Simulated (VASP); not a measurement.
# AlN (F-43m) in VASP: relaxation of cell and atoms with PBE

Aim: the relaxation of cell and atoms of AlN with PBE.

All numbers are computed with VASP 6.6.1; they aren't measurements. Logs are shortened: lines on timing, memory, paths and dates and some standing lists are left out, and cuts for length are marked.

**1. The cell of the first run**

Symmetry: F-43m, No. 216, cubic system. The conventional cell has a = 4.368 Å, b = 4.368 Å, c = 4.368 Å, α = 90.00°, β = 90.00°, γ = 90.00°. Al (site symmetry -43m) has 4 N at 1.89 Å within 2.5 Å. N (site symmetry -43m) has 4 Al at 1.89 Å within 2.5 Å.

**2. Relaxation of cell and atoms, PBE**

Input file INCAR:

```
ALGO = Normal
EDIFF = 1E-7
EDIFFG = -0.002
ENCUT = 600
GGA = PE
GGA_COMPAT = F
IBRION = 2
ISIF = 3
ISMEAR = 0
LASPH = T
LCHARG = F
LREAL = F
LWAVE = F
NELM = 120
NELMIN = 4
NSW = 100
PREC = Accurate
SIGMA = 0.02
```

Input file KPOINTS:

```
k-points
0
Gamma
  12 12 12
```

Input file POSCAR:

```
AlN
1.0
    0.0000000000      2.1839935596      2.1839935596
    2.1839935596      0.0000000000      2.1839935596
    2.1839935596      2.1839935596      0.0000000000
Al N
1 1
Direct
    0.0000000000      0.0000000000      0.0000000000
    0.7500000000      0.7500000000      0.7500000000
```

Potentials or basis: VASP PAW PBE potentials, release 64 (Al, N).

Command:

```console
cat potpaw_PBE.64/Al/POTCAR potpaw_PBE.64/N/POTCAR > POTCAR
mpirun -np 1 vasp_std > vasp.out
```

OUTCAR:

```text
EDIFF = 1E-7
   EDIFFG = -0.002
   ENCUT = 600
   GGA = PE
   IBRION = 2
   ISIF = 3
   ISMEAR = 0
   LASPH = T
   LREAL = F
   NELM = 120
   NELMIN = 4
   NSW = 100
   PREC = Accurate

 ion  position               nearest neighbor table
   1  0.000  0.000  0.000-   2 1.89   2 1.89   2 1.89   2 1.89
   2  0.750  0.750  0.750-   1 1.89   1 1.89   1 1.89   1 1.89

  LATTYP: Found a face centered cubic cell.
 ALAT       =     4.3679871192

  Lattice vectors:

 A1 = (   0.0000000000,   2.1839935596,   2.1839935596)
 A2 = (   2.1839935596,   0.0000000000,   2.1839935596)
 A3 = (   2.1839935596,   2.1839935596,   0.0000000000)

Analysis of symmetry for initial positions (statically):
=====================================================================
 Subroutine PRICEL returns:
 Original cell was already a primitive cell.

 Routine SETGRP: Setting up the symmetry group for a
 face centered cubic supercell.

 Subroutine GETGRP returns: Found 24 space group operations
 (whereof 24 operations were pure point group operations)
 out of a pool of 48 trial point group operations.

The static configuration has the point symmetry T_d .

Analysis of symmetry for dynamics (positions and initial velocities):
=====================================================================
 Subroutine PRICEL returns:
 Original cell was already a primitive cell.

 Routine SETGRP: Setting up the symmetry group for a
 face centered cubic supercell.

 Subroutine GETGRP returns: Found 24 space group operations
 (whereof 24 operations were pure point group operations)
 out of a pool of 48 trial point group operations.

The dynamic configuration has the point symmetry T_d .

 Subroutine INISYM returns: Found 24 space group operations
 (whereof 24 operations are pure point group operations),
 and found     1 'primitive' translations

----------------------------------------------------------------------------------------

                                     Primitive cell

  volume of cell :      20.8345

  direct lattice vectors                    reciprocal lattice vectors
     0.000000000  2.183993560  2.183993560    -0.228938404  0.228938404  0.228938404
     2.183993560  0.000000000  2.183993560     0.228938404 -0.228938404  0.228938404
     2.183993560  2.183993560  0.000000000     0.228938404  0.228938404 -0.228938404

  length of vectors
     3.088633312  3.088633312  3.088633312     0.396532948  0.396532948  0.396532948

  position of ions in fractional coordinates (direct lattice)
     0.000000000  0.000000000  0.000000000
[... 97 lines left out ...]
     AMIX     =   0.40;   BMIX     =  1.00
     AMIX_MAG =   1.60;   BMIX_MAG =  1.00
  volume/ion in A,a.u.               =      10.42        70.30
  Fermi-wavevector in a.u.,A,eV,Ry     =   1.189899  2.248583 19.263943  1.415860
  Thomas-Fermi vector in A             =   2.325996
   LORBIT       =      0    0 simple, 1 ext, 2 COOP (PROOUT), +10 PAW based schemes
   GGA     = PE    functional components
   LHFCALC =     F    Hartree Fock is set to
   AEXX    =    0.0000 exact exchange contribution
   IVDW    =     0    specifies the selected vdW correction
   LEPSILON=     F    determine dielectric tensor
   LRPA    =     F    only Hartree local field effects (RPA)
 conjugate gradient relaxation of ions
 non-spin polarized calculation
 Gauss-broadening in eV      SIGMA  =   0.02
  energy-cutoff  :      600.00
  volume of cell :       20.83
 maximum number of plane-waves:       725
 NGX is ok and might be reduce to    28

--------------------------------------- Ionic step        1  -------------------------------------------

 number of electron       7.9999999 magnetization

 Free energy of the ion-electron system (eV)
  ---------------------------------------------------
  ext. energy  EPLUGINS =         0.00000000
  ---------------------------------------------------
  free energy    TOTEN  =       -14.84195669 eV

  energy without entropy =      -14.84195669  energy(sigma->0) =      -14.84195669

------------------------ aborting loop because EDIFF is reached ----------------------------------------

  FORCE on cell =-STRESS in cart. coord.  units (eV):
  Direction    XX          YY          ZZ          XY          YZ          ZX
  --------------------------------------------------------------------------------------
  -------------------------------------------------------------------------------------
  Total        0.5821336      0.5821336      0.5821336      0.0000000     -0.0000000      0.0000000
  in kB       44.7660955     44.7660955     44.7660955      0.0000000     -0.0000000      0.0000000
  external PRESSURE =      44.7660955 kB  Pullay stress =       0.0000000 kB
[... 59 lines left out ...]
--------------------------------------- Ionic step        3  -------------------------------------------

 number of electron       8.0000000 magnetization

 Free energy of the ion-electron system (eV)
  ---------------------------------------------------
  ext. energy  EPLUGINS =         0.00000000
  ---------------------------------------------------
  free energy    TOTEN  =       -14.84833284 eV

  energy without entropy =      -14.84833284  energy(sigma->0) =      -14.84833284

 E-fermi :   5.8706     XC(G=0): -10.8376

 val. band max:        5.7624527168   @ k =   0.0000   0.0000   0.0000
 cond. band min:       9.0690097673   @ k =   0.5000   0.5000   0.0000
 fundamental gap:      3.3065570505
 Fermi energy:         5.8705567141

 k-point     1 :       0.0000    0.0000    0.0000
  band No.  band energies     occupation
      1      -9.0917      2.00000
      2       5.7625      2.00000
      3       5.7625      2.00000
      4       5.7625      2.00000
      5       9.7640      0.00000
      6      18.1053      0.00000
      7      18.1053      0.00000
      8      18.1053      0.00000
[... 243 lines left out ...]
 k-point    24 :      -0.4167    0.1667    0.0000
  band No.  band energies     occupation
      1      -6.9343      2.00000
      2       0.4588      2.00000
      3       4.0047      2.00000
      4       5.0544      2.00000
      5      13.2993      0.00000
      6      14.3865      0.00000
      7      17.6407      0.00000
      8      17.7300      0.00000

 [... further k-points ...]

------------------------ aborting loop because EDIFF is reached ----------------------------------------

  FORCE on cell =-STRESS in cart. coord.  units (eV):
  Direction    XX          YY          ZZ          XY          YZ          ZX
  --------------------------------------------------------------------------------------
  -------------------------------------------------------------------------------------
  Total       -0.0004373     -0.0004373     -0.0004373      0.0000000      0.0000000      0.0000000
  in kB       -0.0328911     -0.0328911     -0.0328911      0.0000000      0.0000000      0.0000000
  external PRESSURE =      -0.0328911 kB  Pullay stress =       0.0000000 kB
[... 17 lines left out ...]
  FREE ENERGIE OF THE ION-ELECTRON SYSTEM (eV)
  ---------------------------------------------------
  free  energy   TOTEN  =       -14.8483328371 eV

  energy  without entropy=      -14.8483328371  energy(sigma->0) =      -14.84833284

 reached required accuracy - stopping structural energy minimisation
```

CONTCAR:

```text
AlN
   1.00000000000000
     0.0000000000000000    2.2001714652234425    2.2001714652234425
     2.2001714652234425    0.0000000000000000    2.2001714652234425
     2.2001714652234425    2.2001714652234425    0.0000000000000000
  Al              N
     1     1
Direct
     0.0000000000000000    0.0000000000000000    0.0000000000000000
     0.7500000000000000    0.7500000000000000    0.7500000000000000

  0.00000000E+00  0.00000000E+00  0.00000000E+00
  0.00000000E+00  0.00000000E+00  0.00000000E+00
```

Wall time 33 s (1 thread of Intel Xeon 8481C, shared host); peak memory 0.16 GiB.

What came out:

| Property | Result |
| --- | --- |
| Free energy | -14.8483 eV |
| Relaxed volume | 10.65 Å³/atom |
| Relaxed cell | a = 3.112 Å, b = 3.112 Å, c = 3.112 Å, α = 60.00°, β = 60.00°, γ = 60.00° |
| Space group after relaxing (to 0.1 Å) | F-43m (No. 216) |
| Energy gained by relaxing | 3.2 meV/atom |
| Ionic steps | 3 |
| Pressure after relaxing | 0.0 GPa |
| Band gap on the k mesh | 3.31 eV (least direct gap 4.00 eV) |

Step by step:
| step | energy change (eV) | largest force (eV/Å) | pressure (GPa) | volume (Å³) |
| --- | --- | --- | --- | --- |
| 1 | 0.0000 | 0.0000 | 4.48 | 20.83 |
| 2 | -0.0014 | 0.0000 | -3.67 | 21.72 |
| 3 | -0.0064 | 0.0000 | 0.00 | 21.30 |

Final structure:
```cif
data_structure
_symmetry_space_group_name_H-M 'P 1'
_symmetry_Int_Tables_number 1
_cell_length_a 3.1115
_cell_length_b 3.1115
_cell_length_c 3.1115
_cell_angle_alpha 60.000
_cell_angle_beta 60.000
_cell_angle_gamma 60.000
_cell_volume 21.30
loop_
_atom_site_label
_atom_site_type_symbol
_atom_site_fract_x
_atom_site_fract_y
_atom_site_fract_z
_atom_site_occupancy
Al1 Al 0.00000 0.00000 0.00000 1
N1 N 0.75000 0.75000 0.75000 1
```

A k mesh can miss the band edges.
